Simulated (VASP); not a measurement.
# ZnSe (R3m) in VASP: further runs

The runs below take ZnSe through single point, with LDA.

Program: VASP 6.6.1. These are calculated values, not measurements. Logs are shortened: lines on timing, memory, paths and dates and some standing lists are left out, and cuts for length are marked.

## (1) The cell of the first run

The structure is trigonal, space group R3m (No. 160). Conventional cell: a = 3.937 Å, b = 3.937 Å, c = 9.643 Å, α = 90.00°, β = 90.00°, γ = 120.00°. Zn (site symmetry 3m) has 4 Se at 2.41 to 2.43 Å within 3.2 Å. Se (site symmetry 3m) has 4 Zn at 2.41 to 2.43 Å within 3.2 Å.

## (2) Single point, LDA, non-collinear spin, zero start, spin-orbit coupling (atom 1 moved by [0.01, 0.01, 0.01] A)

Input file INCAR:

```
ALGO = Normal
EDIFF = 1E-6
ENCUT = 500
GGA = CA
GGA_COMPAT = F
ISIF = 2
ISMEAR = 0
LASPH = T
LCHARG = T
LORBIT = 11
LORBMOM = T
LREAL = F
LSORBIT = T
LVHAR = T
LWAVE = F
MAGMOM = 0 0 0 0 0 0
NBANDS = 30
NELM = 200
PREC = Accurate
SIGMA = 0.01
```

Input file KPOINTS:

```
k-points
0
Gamma
  8 8 8
```

Input file POSCAR:

```
ZnSe
1.0
    0.0000000000      2.7837585820      2.7837585820
    2.7837585820      0.0000000000      2.7837585820
    2.7837585820      2.7837585820      0.0000000000
Zn Se
1 1
Direct
    0.0017961328      0.0017961328      0.0017961328
    0.7500000000      0.7500000000      0.7500000000
```

Potentials or basis: VASP PAW LDA potentials, release 64 (Zn, Se).

Command:

```bash
cat potpaw_LDA.64/Zn/POTCAR potpaw_LDA.64/Se/POTCAR > POTCAR
mpirun -np 1 vasp_ncl > vasp.out
```

OUTCAR:

```text
EDIFF = 1E-6
   ENCUT = 500
   GGA = CA
   ISIF = 2
   ISMEAR = 0
   LASPH = T
   LORBIT = 11
   LREAL = F
   LSORBIT = T
   NELM = 200
   PREC = Accurate

 ion  position               nearest neighbor table
   1  0.002  0.002  0.002-   2 2.41   2 2.41   2 2.41   2 2.43
   2  0.750  0.750  0.750-   1 2.41   1 2.41   1 2.41   1 2.43

  LATTYP: Found a face centered cubic cell.
 ALAT       =     5.5675171640

  Lattice vectors:

 A1 = (   0.0000000000,   2.7837585820,   2.7837585820)
 A2 = (   2.7837585820,   0.0000000000,   2.7837585820)
 A3 = (   2.7837585820,   2.7837585820,   0.0000000000)

Analysis of symmetry for initial positions (statically):
=====================================================================
 Subroutine PRICEL returns:
 Original cell was already a primitive cell.

 Routine SETGRP: Setting up the symmetry group for a
 face centered cubic supercell.

 Subroutine GETGRP returns: Found  6 space group operations
 (whereof  6 operations were pure point group operations)
 out of a pool of 48 trial point group operations.

The static configuration has the point symmetry C_3v.

Analysis of symmetry for dynamics (positions and initial velocities):
=====================================================================
 Subroutine PRICEL returns:
 Original cell was already a primitive cell.

 Routine SETGRP: Setting up the symmetry group for a
 face centered cubic supercell.

 Subroutine GETGRP returns: Found  6 space group operations
 (whereof  6 operations were pure point group operations)
 out of a pool of 48 trial point group operations.

The dynamic configuration has the point symmetry C_3v.

Analysis of structural, dynamic, and magnetic symmetry:
=====================================================================
 Subroutine PRICEL returns:
 Original cell was already a primitive cell.

 Routine SETGRP: Setting up the symmetry group for a
 face centered cubic supercell.

 Subroutine GETGRP returns: Found  6 space group operations
 (whereof  6 operations were pure point group operations)
 out of a pool of 48 trial point group operations.

The overall configuration has the point symmetry C_3v.

 Subroutine INISYM returns: Found  6 space group operations
 (whereof  6 operations are pure point group operations),
 and found     1 'primitive' translations

----------------------------------------------------------------------------------------

                                     Primitive cell

  volume of cell :      43.1444

  direct lattice vectors                    reciprocal lattice vectors
     0.000000000  2.783758582  2.783758582    -0.179613277  0.179613277  0.179613277
     2.783758582  0.000000000  2.783758582     0.179613277 -0.179613277  0.179613277
     2.783758582  2.783758582  0.000000000     0.179613277  0.179613277 -0.179613277

  length of vectors
     3.936829141  3.936829141  3.936829141     0.311099321  0.311099321  0.311099321

  position of ions in fractional coordinates (direct lattice)
     0.001796133  0.001796133  0.001796133
     0.750000000  0.750000000  0.750000000

  ion indices of the primitive-cell ions
   primitive index   ion index
                 1           1
                 2           2

----------------------------------------------------------------------------------------

 KPOINTS: k-points

Automatic generation of k-mesh.
 Grid dimensions read from file:
 generate k-points for:    8    8    8

 Generating k-lattice:

  Cartesian coordinates                     Fractional coordinates (reciprocal lattice)
    -0.022451660  0.022451660  0.022451660     0.125000000  0.000000000  0.000000000
     0.022451660 -0.022451660  0.022451660     0.000000000  0.125000000  0.000000000
[... 90 lines left out ...]
  energy-cutoff  :      500.00
  volume of cell :       43.14
 maximum number of plane-waves:      2216
 NGX is ok and might be reduce to    30
   NGX = 15   NGY = 15   NGZ = 15

 number of electron      17.9999994 magnetization       0.0000000     -0.0000000      0.0000000

 number of electron      17.9999994 magnetization       0.0000000     -0.0000000     -0.0000000

 number of electron      17.9999994 magnetization      -0.0000000     -0.0000000     -0.0000000

 number of electron      17.9999994 magnetization       0.0000000      0.0000000      0.0000000

 Free energy of the ion-electron system (eV)
  ---------------------------------------------------
  ext. energy  EPLUGINS =         0.00000000
  ---------------------------------------------------
  free energy    TOTEN  =        -7.39454132 eV

  energy without entropy =       -7.39454132  energy(sigma->0) =       -7.39454132

 E-fermi :   2.2531     XC(G=0):  -9.9380

 val. band max:        2.1361691318   @ k =   0.0000   0.0000   0.0000
 cond. band min:       3.2826790455   @ k =   0.0000   0.0000   0.0000
 fundamental gap:      1.1465099137
 Fermi energy:         2.2531140825

 k-point     1 :       0.0000    0.0000    0.0000
  band No.  band energies     occupation
      1     -11.6534      1.00000
      2     -11.6534      1.00000
      3      -5.0106      1.00000
      4      -5.0106      1.00000
      5      -4.9957      1.00000
      6      -4.9957      1.00000
[... 781 lines left out ...]
     29      13.7244      0.00000
     30      13.7312      0.00000

 [... further k-points ...]
[... 5 lines left out ...]
  --------------------------------------------------------------------------------------
  -------------------------------------------------------------------------------------
  Total        0.1107326      0.1107326      0.1107326     -0.0628216     -0.0628216     -0.0628216
  in kB        4.1120767      4.1120767      4.1120767     -2.3328933     -2.3328933     -2.3328933
  external PRESSURE =       4.1120767 kB  Pullay stress =       0.0000000 kB

 VOLUME and BASIS-vectors are now :
 -----------------------------------------------------------------------------
  energy-cutoff  :      500.00
  volume of cell :       43.14
      direct lattice vectors                 reciprocal lattice vectors
     0.000000000  2.783758582  2.783758582    -0.179613277  0.179613277  0.179613277
     2.783758582  0.000000000  2.783758582     0.179613277 -0.179613277  0.179613277
     2.783758582  2.783758582  0.000000000     0.179613277  0.179613277 -0.179613277

 POSITION                                       TOTAL-FORCE (eV/Angst)
 -----------------------------------------------------------------------------------
      0.01000      0.01000      0.01000        -0.061025     -0.061025     -0.061025
      4.17564      4.17564      4.17564         0.061025      0.061025      0.061025
 -----------------------------------------------------------------------------------
    total drift:                                0.000609      0.000609      0.000609

  FREE ENERGIE OF THE ION-ELECTRON SYSTEM (eV)
  ---------------------------------------------------
  free  energy   TOTEN  =        -7.3945413196 eV

  energy  without entropy=       -7.3945413196  energy(sigma->0) =       -7.39454132

 orbital moment (x)

 # of ion     p       d       tot
 ----------------------------------------
  1        -0.000   0.000   0.000
  2         0.000   0.000   0.000
 ----------------------------------------
            0.000   0.000   0.000

 orbital moment (y)

 # of ion     p       d       tot
 ----------------------------------------
  1         0.000  -0.000  -0.000
  2         0.000   0.000   0.000
 ----------------------------------------
            0.000  -0.000  -0.000

 orbital moment (z)

 # of ion     p       d       tot
 ----------------------------------------
  1         0.000   0.000   0.000
  2         0.000   0.000   0.000
 ----------------------------------------
            0.000   0.000   0.000

 Spin-Orbit-Coupling matrix elements

 Ion:    1  E_soc:     -0.0092108
 l=   1
     0.0000000    -0.0005487    -0.0005487
    -0.0005487     0.0000000    -0.0005487
    -0.0005487    -0.0005487     0.0000000
 l=   2
     0.0000000    -0.0001995     0.0000000    -0.0001995    -0.0007869
    -0.0001995     0.0000000    -0.0005902    -0.0001995    -0.0001967
     0.0000000    -0.0005902     0.0000000    -0.0005902     0.0000000
    -0.0001995    -0.0001995    -0.0005902     0.0000000    -0.0001967
    -0.0007869    -0.0001967     0.0000000    -0.0001967     0.0000000
 l=   3
     0.0000000     0.0000000     0.0000000     0.0000000     0.0000000     0.0000000     0.0000000
     0.0000000     0.0000000     0.0000000     0.0000000     0.0000000     0.0000000     0.0000000
     0.0000000     0.0000000     0.0000000     0.0000000     0.0000000     0.0000000     0.0000000
     0.0000000     0.0000000     0.0000000     0.0000000     0.0000000     0.0000000     0.0000000
     0.0000000     0.0000000     0.0000000     0.0000000     0.0000000     0.0000000     0.0000000
     0.0000000     0.0000000     0.0000000     0.0000000     0.0000000     0.0000000     0.0000000
     0.0000000     0.0000000     0.0000000     0.0000000     0.0000000     0.0000000     0.0000000

 Ion:    2  E_soc:     -0.0385876
 l=   1
     0.0000000    -0.0064220    -0.0064220
    -0.0064220     0.0000000    -0.0064220
    -0.0064220    -0.0064220     0.0000000
 l=   2
     0.0000000    -0.0000043     0.0000000    -0.0000043    -0.0000049
    -0.0000043     0.0000000    -0.0000037    -0.0000043    -0.0000012
     0.0000000    -0.0000037     0.0000000    -0.0000037     0.0000000
    -0.0000043    -0.0000043    -0.0000037     0.0000000    -0.0000012
    -0.0000049    -0.0000012     0.0000000    -0.0000012     0.0000000
 l=   3
     0.0000000     0.0000000     0.0000000     0.0000000     0.0000000     0.0000000     0.0000000
     0.0000000     0.0000000     0.0000000     0.0000000     0.0000000     0.0000000     0.0000000
     0.0000000     0.0000000     0.0000000     0.0000000     0.0000000     0.0000000     0.0000000
     0.0000000     0.0000000     0.0000000     0.0000000     0.0000000     0.0000000     0.0000000
     0.0000000     0.0000000     0.0000000     0.0000000     0.0000000     0.0000000     0.0000000
     0.0000000     0.0000000     0.0000000     0.0000000     0.0000000     0.0000000     0.0000000
     0.0000000     0.0000000     0.0000000     0.0000000     0.0000000     0.0000000     0.0000000

 total charge

# of ion       s       p       d       tot
------------------------------------------
    1        0.559   0.498   9.789  10.846
    2        1.440   2.443   0.035   3.918
--------------------------------------------------
tot          1.999   2.941   9.824  14.764

 magnetization (x)

# of ion       s       p       d       tot
------------------------------------------
    1        0.000   0.000   0.000   0.000
    2        0.000   0.000   0.000   0.000
--------------------------------------------------
tot          0.000   0.000   0.000   0.000

 magnetization (y)

# of ion       s       p       d       tot
------------------------------------------
    1        0.000  -0.000   0.000  -0.000
    2        0.000   0.000   0.000   0.000
--------------------------------------------------
tot          0.000  -0.000   0.000  -0.000

 magnetization (z)

# of ion       s       p       d       tot
------------------------------------------
    1        0.000   0.000   0.000   0.000
    2        0.000   0.000   0.000   0.000
--------------------------------------------------
tot          0.000   0.000   0.000   0.000
```

Wall time 11 min (1 thread of Oxide Virtual Turin-like, shared host); peak memory 0.33 GiB.

What came out:

```yaml
Free_energy: -7.3945 eV
Pressure: 0.4 GPa
Largest_force: 0.106 eV/Å
Net_moment: 0.00 μB per cell
Valence_electrons_inside_the_program's_atomic_spheres: Zn 10.85; Se 3.92
```

Forces in eV/Å, atoms in the order of the input:
```
Zn  -0.061 -0.061 -0.061
Se   0.061  0.061  0.061
```

Moments on the atoms (μB; x, y, z):
```
Zn  0.00 0.00 0.00
Se  0.00 0.00 0.00
```

Caveat: the cell differs from its parent crystal (atom 1 moved by [0.01, 0.01, 0.01] A).

[end of part 1 of 2]
